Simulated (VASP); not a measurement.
# Cr (Im-3m) in VASP: a series of runs

Cr is run at these levels: PBE; tasks: single point.

Everything below comes from runs of VASP 6.6.1. Logs are shortened: lines on timing, memory, paths and dates and some standing lists are left out, and cuts for length are marked.

### Step 1. The cell of the first run

It takes space group Im-3m (No. 229, cubic). Conventional cell: a = 2.698 Å, b = 2.698 Å, c = 2.698 Å, α = 90.00°, β = 90.00°, γ = 90.00°. Cr (site symmetry m-3m) has 14 Cr at 2.34 to 2.70 Å within 3.1 Å.

### Step 2. Single point, PBE (volume scaled by 0.85)

INCAR

```
SYSTEM = Cr
PREC = Accurate
ENCUT = 520
EDIFF = 1E-6
ISMEAR = -1
SIGMA = 0.08
LREAL = .False.
LASPH = .True.
NELM = 100
ALGO = Normal
ISIF = 2
LWAVE = .False.
LCHARG = .False.
GGA = PE
NBANDS = 12
```

KPOINTS

```
Automatic mesh
0
Gamma
  21 21 21
  0 0 0
```

POSCAR

```
Cr
1.0
   -1.3491414698      1.3491414698      1.3491414698
    1.3491414698     -1.3491414698      1.3491414698
    1.3491414698      1.3491414698     -1.3491414698
Cr
1
Direct
    0.0000000000      0.0000000000      0.0000000000
```

Potentials or basis: VASP PAW PBE potentials, release 64 (Cr_pv).

Launch:

```
$ cat potpaw_PBE.64/Cr_pv/POTCAR > POTCAR
$ mpirun -np 1 vasp_std > vasp.out
```

OUTCAR:

```text
SYSTEM = Cr
   PREC = Accurate
   ENCUT = 520
   EDIFF = 1E-6
   ISMEAR = -1
   LREAL = .False.
   LASPH = .True.
   NELM = 100
   ISIF = 2
   GGA = PE

 ion  position               nearest neighbor table
   1  0.000  0.000  0.000-

  LATTYP: Found a body centered cubic cell.
 ALAT       =     2.6982829396

  Lattice vectors:

 A1 = (  -1.3491414698,   1.3491414698,   1.3491414698)
 A2 = (   1.3491414698,  -1.3491414698,   1.3491414698)
 A3 = (   1.3491414698,   1.3491414698,  -1.3491414698)

Analysis of symmetry for initial positions (statically):
=====================================================================
 Subroutine PRICEL returns:
 Original cell was already a primitive cell.

 Routine SETGRP: Setting up the symmetry group for a
 body centered cubic supercell.

 Subroutine GETGRP returns: Found 48 space group operations
 (whereof 48 operations were pure point group operations)
 out of a pool of 48 trial point group operations.

The static configuration has the point symmetry O_h .

Analysis of symmetry for dynamics (positions and initial velocities):
=====================================================================
 Subroutine PRICEL returns:
 Original cell was already a primitive cell.

 Routine SETGRP: Setting up the symmetry group for a
 body centered cubic supercell.

 Subroutine GETGRP returns: Found 48 space group operations
 (whereof 48 operations were pure point group operations)
 out of a pool of 48 trial point group operations.

The dynamic configuration has the point symmetry O_h .

 Subroutine INISYM returns: Found 48 space group operations
 (whereof 48 operations are pure point group operations),
 and found     1 'primitive' translations

----------------------------------------------------------------------------------------

                                     Primitive cell

  volume of cell :       9.8227

  direct lattice vectors                    reciprocal lattice vectors
    -1.349141470  1.349141470  1.349141470     0.000000000  0.370606057  0.370606057
     1.349141470 -1.349141470  1.349141470     0.370606057  0.000000000  0.370606057
     1.349141470  1.349141470 -1.349141470     0.370606057  0.370606057  0.000000000

  length of vectors
     2.336781572  2.336781572  2.336781572     0.524116112  0.524116112  0.524116112

  position of ions in fractional coordinates (direct lattice)
     0.000000000  0.000000000  0.000000000

  ion indices of the primitive-cell ions
   primitive index   ion index
                 1           1

----------------------------------------------------------------------------------------

 KPOINTS: Automatic mesh

Automatic generation of k-mesh.
 Grid dimensions read from file:
 generate k-points for:   21   21   21

 Generating k-lattice:

  Cartesian coordinates                     Fractional coordinates (reciprocal lattice)
     0.000000000  0.017647907  0.017647907     0.047619048  0.000000000  0.000000000
     0.017647907  0.000000000  0.017647907     0.000000000  0.047619048  0.000000000
     0.017647907  0.017647907  0.000000000     0.000000000  0.000000000  0.047619048

  Length of vectors
     0.024957910  0.024957910  0.024957910

  Shift w.r.t. Gamma in fractional coordinates (k-lattice)
     0.000000000  0.000000000  0.000000000

 Subroutine IBZKPT returns following result:
 ===========================================

 Found    286 irreducible k-points:

 Following reciprocal coordinates:
            Coordinates               Weight
  0.000000  0.000000  0.000000      1.000000
  0.047619  0.000000  0.000000     12.000000
  0.095238  0.000000  0.000000     12.000000
  0.142857  0.000000  0.000000     12.000000
  0.190476  0.000000  0.000000     12.000000
  0.238095  0.000000  0.000000     12.000000
[... 16 lines left out ...]
  0.142857  0.095238  0.000000     48.000000
  0.190476  0.095238  0.000000     48.000000
 [... further k-points ...]
   k-points           NKPTS =    286   k-points in BZ     NKDIM =    286   number of bands    NBANDS=     12
   number of dos      NEDOS =    301   number of ions     NIONS =      1
   total plane-waves  NPLWV =   5832
   dimension x,y,z NGX =    18 NGY =   18 NGZ =   18
   dimension x,y,z NGXF=    36 NGYF=   36 NGZF=   36
   ions per type =               1
   NGX,Y,Z   is equivalent  to a cutoff of  12.81, 12.81, 12.81 a.u.
   NGXF,Y,Z  is equivalent  to a cutoff of  25.61, 25.61, 25.61 a.u.
 SYSTEM =  Cr
   PREC   = accura    normal or accurate (medium, high low for compatibility)
   ISTART =      0    job   : 0-new  1-cont  2-samecut
   ICHARG =      2    charge: 1-file 2-atom 10-const
   ISPIN  =      1    spin polarized calculation?
   LNONCOLLINEAR =      F non collinear calculations
   LSORBIT =      F    spin-orbit coupling
   LASPH  =      T    aspherical Exc in radial PAW
   ENCUT  =  520.0 eV  38.22 Ry    6.18 a.u.   4.34  4.34  4.34*2*pi/ulx,y,z
   NELM   =    100;   NELMIN=  2; NELMDL= -5     # of ELM steps
   EDIFF  = 0.1E-05   stopping-criterion for ELM
   LREAL  =      F    real-space projection
   EDIFFG = 0.1E-04   stopping-criterion for IOM
   NSW    =      0    number of steps for IOM
   IBRION =     -1    ionic relax: 0-MD 1-quasi-New 2-CG
   NFREE  =      0    steps in history (QN), initial steepest desc. (CG)
   ISIF   =      2    stress and relaxation
   ISYM   =      2    0-nonsym 1-usesym 2-fastsym
   POTIM  = 0.5000    time-step for ionic-motion
   TEBEG  =    0.0;   TEEND  =   0.0 temperature during run
   PSTRESS=    0.0 pullay stress
   NELECT =      12.0000    total number of electrons
   NUPDOWN=      -1.0000    fix difference up-down
   EMIN   =  10.00;   EMAX   =-10.00  energy-range for DOS
   EFERMI =   0.00;   METHOD = LEGACY
   ISMEAR =    -1;   SIGMA  =   0.08  broadening in eV -4-tet -1-fermi 0-gaus
   EFERMI_NEDOS =   21; number of points for ismear=-14 and -15
   IALGO  =     38    algorithm
   IMIX   =      4    mixing-type and parameters
     AMIX     =   0.40;   BMIX     =  1.00
     AMIX_MAG =   1.60;   BMIX_MAG =  1.00
  volume/ion in A,a.u.               =       9.82        66.29
  Fermi-wavevector in a.u.,A,eV,Ry     =   1.750079  3.307171 41.671624  3.062778
  Thomas-Fermi vector in A             =   2.820868
   LORBIT       =      0    0 simple, 1 ext, 2 COOP (PROOUT), +10 PAW based schemes
   GGA     = PE    functional components
   LHFCALC =     F    Hartree Fock is set to
   AEXX    =    0.0000 exact exchange contribution
   IVDW    =     0    specifies the selected vdW correction
   LEPSILON=     F    determine dielectric tensor
   LRPA    =     F    only Hartree local field effects (RPA)
 non-spin polarized calculation
  energy-cutoff  :      520.00
  volume of cell :        9.82
 maximum number of plane-waves:       276
 NGX is ok and might be reduce to    18
   NGX =  9   NGY =  9   NGZ =  9

 number of electron      11.9999992 magnetization

 Free energy of the ion-electron system (eV)
  ---------------------------------------------------
  ext. energy  EPLUGINS =         0.00000000
  ---------------------------------------------------
  free energy    TOTEN  =        -9.25134535 eV

  energy without entropy =       -9.23719815  energy(sigma->0) =       -9.24427175

 E-fermi :  13.5116     XC(G=0): -14.6410

 val. band max:       13.5071171793   @ k =   0.3810   0.0000   0.0000
 cond. band min:      13.5120460936   @ k =  -0.2857   0.3333   0.1429
 fundamental gap:      0.0049289143
 Fermi energy:        13.5116268451

 k-point     1 :       0.0000    0.0000    0.0000
  band No.  band energies     occupation
      1     -29.0003      2.00000
      2     -29.0003      2.00000
      3     -29.0003      2.00000
      4       5.0813      2.00000
      5      12.3186      2.00000
      6      12.3186      2.00000
      7      12.3186      2.00000
      8      14.8464      0.00000
      9      14.8464      0.00000
     10      20.7016      0.00000
     11      37.0146      0.00000
     12      37.0146      0.00000

 k-point     2 :       0.0476    0.0000    0.0000
  band No.  band energies     occupation
      1     -29.0361      2.00000
      2     -29.0108      2.00000
      3     -29.0006      2.00000
      4       5.1977      2.00000
      5      12.2687      2.00000
      6      12.3108      2.00000
      7      12.4033      2.00000
      8      14.7870      0.00000
      9      14.8496      0.00000
     10      20.7015      0.00000
     11      36.8593      0.00000
     12      37.0128      0.00000

 k-point     3 :       0.0952    0.0000    0.0000
  band No.  band energies     occupation
      1     -29.1399      2.00000
      2     -29.0413      2.00000
      3     -29.0017      2.00000
      4       5.5375      2.00000
      5      12.1256      2.00000
      6      12.2770      2.00000
      7      12.6533      1.99996
      8      14.6394      0.00000
      9      14.8606      0.00000
     10      20.7015      0.00000
     11      36.3801      0.00000
     12      36.9489      0.00000

 k-point     4 :       0.1429    0.0000    0.0000
  band No.  band energies     occupation
      1     -29.3005      2.00000
      2     -29.0889      2.00000
      3     -29.0033      2.00000
      4       6.0703      2.00000
      5      11.9074      2.00000
      6      12.1949      2.00000
      7      13.0562      1.99328
      8      14.4825      0.00001
      9      14.8829      0.00000
     10      20.7014      0.00000
     11      35.5489      0.00000
     12      36.6748      0.00000

 k-point     5 :       0.1905    0.0000    0.0000
  band No.  band energies     occupation
      1     -29.5018      2.00000
      2     -29.1491      2.00000
      3     -29.0054      2.00000
      4       6.7363      2.00000
      5      11.6397      2.00000
      6      12.0694      2.00000
      7      13.5910      0.54114
      8      14.3994      0.00003
      9      14.9205      0.00000
     10      20.7014      0.00000
     11      34.3583      0.00000
     12      36.0787      0.00000

 k-point     6 :       0.2381    0.0000    0.0000
  band No.  band energies     occupation
      1     -29.7243      2.00000
      2     -29.2164      2.00000
      3     -29.0077      2.00000
      4       7.4281      2.00000
      5      11.3507      2.00000
      6      11.9923      2.00000
      7      14.2265      0.00026
      8      14.4224      0.00002
      9      14.9754      0.00000
     10      20.7012      0.00000
     11      32.8619      0.00000
     12      35.2201      0.00000

 k-point     7 :       0.2857    0.0000    0.0000
  band No.  band energies     occupation
      1     -29.9475      2.00000
      2     -29.2846      2.00000
      3     -29.0102      2.00000
      4       7.9780      2.00000
      5      11.0672      2.00000
      6      12.1486      2.00000
      7      14.5284      0.00001
      8      14.9205      0.00000
      9      15.0463      0.00000
     10      20.7009      0.00000
     11      31.1713      0.00000
     12      34.2640      0.00000

 k-point     8 :       0.3333    0.0000    0.0000
  band No.  band energies     occupation
      1     -30.1521      2.00000
      2     -29.3478      2.00000
      3     -29.0125      2.00000
      4       8.2462      2.00000
      5      10.8127      2.00000
      6      12.6826      1.99994
      7      14.6753      0.00000
      8      15.1267      0.00000
      9      15.6172      0.00000
     10      20.7007      0.00000
     11      29.4258      0.00000
     12      33.3580      0.00000
[... 166 lines left out ...]
 k-point    20 :       0.4286    0.0476    0.0000
  band No.  band energies     occupation
      1     -30.4706      2.00000
      2     -29.4603      2.00000
      3     -29.0299      2.00000
      4       8.2490      2.00000
      5      10.4296      2.00000
      6      14.2686      0.00016
      7      14.8924      0.00000
      8      15.5596      0.00000
      9      17.1703      0.00000
     10      20.6987      0.00000
     11      25.9427      0.00000
     12      31.8394      0.00000

 k-point    21 :       0.4762    0.0476    0.0000
  band No.  band energies     occupation
      1     -30.5013      2.00000
      2     -29.4707      2.00000
      3     -29.0304      2.00000
      4       8.2184      2.00000
      5      10.3927      2.00000
      6      14.5066      0.00001
      7      14.8755      0.00000
      8      15.6645      0.00000
      9      17.3382      0.00000
     10      20.6982      0.00000
     11      25.5190      0.00000
     12      31.7022      0.00000

 k-point    22 :       0.0952    0.0952    0.0000
  band No.  band energies     occupation
      1     -29.3877      2.00000
      2     -29.0883      2.00000
      3     -29.0345      2.00000
      4       6.3778      2.00000
      5      11.8815      2.00000
      6      11.9868      2.00000
      7      13.3585      1.74303
      8      14.3493      0.00006
      9      14.9597      0.00000
     10      20.7014      0.00000
     11      35.2226      0.00000
     12      36.3745      0.00000

 k-point    23 :       0.1429    0.0952    0.0000
  band No.  band energies     occupation
      1     -29.5697      2.00000
      2     -29.1462      2.00000
      3     -29.0454      2.00000
      4       7.0268      2.00000
      5      11.6421      2.00000
      6      11.8069      2.00000
      7      13.9295      0.01072
      8      14.2482      0.00020
      9      15.0448      0.00000
     10      20.7013      0.00000
     11      34.2307      0.00000
     12      35.5649      0.00000

 k-point    24 :       0.1905    0.0952    0.0000
  band No.  band energies     occupation
      1     -29.7685      2.00000
      2     -29.2200      2.00000
      3     -29.0514      2.00000
      4       7.7127      2.00000
      5      11.3551      2.00000
      6      11.6875      2.00000
      7      14.2450      0.00021
      8      14.6113      0.00000
      9      15.1425      0.00000
     10      20.7012      0.00000
     11      32.8745      0.00000
     12      34.6298      0.00000

 [... further k-points ...]
[... 5 lines left out ...]
  --------------------------------------------------------------------------------------
  -------------------------------------------------------------------------------------
  Total        3.5739429      3.5739429      3.5739429      0.0000000      0.0000000      0.0000000
  in kB      582.9425030    582.9425030    582.9425030      0.0000000      0.0000000      0.0000000
  external PRESSURE =     582.9425030 kB  Pullay stress =       0.0000000 kB

 VOLUME and BASIS-vectors are now :
 -----------------------------------------------------------------------------
  energy-cutoff  :      520.00
  volume of cell :        9.82
      direct lattice vectors                 reciprocal lattice vectors
    -1.349141470  1.349141470  1.349141470     0.000000000  0.370606057  0.370606057
     1.349141470 -1.349141470  1.349141470     0.370606057  0.000000000  0.370606057
     1.349141470  1.349141470 -1.349141470     0.370606057  0.370606057  0.000000000

 POSITION                                       TOTAL-FORCE (eV/Angst)
 -----------------------------------------------------------------------------------
      0.00000      0.00000      0.00000         0.000000      0.000000      0.000000
 -----------------------------------------------------------------------------------
    total drift:                                0.000000      0.000000      0.000000

  FREE ENERGIE OF THE ION-ELECTRON SYSTEM (eV)
  ---------------------------------------------------
  free  energy   TOTEN  =        -9.2513453496 eV

  energy  without entropy=       -9.2371981542  energy(sigma->0) =       -9.24427175
```

Wall time 25 s (1 thread of Intel Xeon Platinum 8259CL at 2.50GHz (Skylake/Cascade Lake), shared host); peak memory 0.14 GiB.

What came out:

```
Free energy            : -9.2513 eV
Pressure               : 58.3 GPa
Band gap on the k mesh : zero (band 6 reaches 16.45 eV, above the bottom of band 7 at 12.32 eV)
```

Caveat: the run has no spin polarisation.

### Step 3. Single point, PBE (volume scaled by 0.95)

INCAR is that of step 2.

KPOINTS is that of step 2.

POSCAR

```
Cr
1.0
   -1.4000999873      1.4000999873      1.4000999873
    1.4000999873     -1.4000999873      1.4000999873
    1.4000999873      1.4000999873     -1.4000999873
Cr
1
Direct
    0.0000000000      0.0000000000      0.0000000000
```

Potentials or basis: VASP PAW PBE potentials, release 64 (Cr_pv).

Launch:

```
$ cat potpaw_PBE.64/Cr_pv/POTCAR > POTCAR
$ mpirun -np 1 vasp_std > vasp.out
```

Run time: 26 s. Hardware: 1 thread of Intel Xeon Platinum 8259CL at 2.50GHz (Skylake/Cascade Lake), shared host; peak memory 0.14 GiB.

It converged, with:

```
Free energy            : -9.4992 eV
Pressure               : 14.2 GPa
Band gap on the k mesh : zero (band 6 reaches 14.27 eV, above the bottom of band 7 at 10.74 eV)
```

Levels at points of the mesh, in eV from the Fermi level:
```tsv
k point	band 4	band 5	band 6	band 7	band 8	band 9
(0.00, 0.00, 0.00)	-8.05	-1.00	-1.00	-1.00	1.20	1.20
```

Caveat: the run has no spin polarisation. Spin polarisation is off, so any magnetic state and its effect on volume and gap are missing.
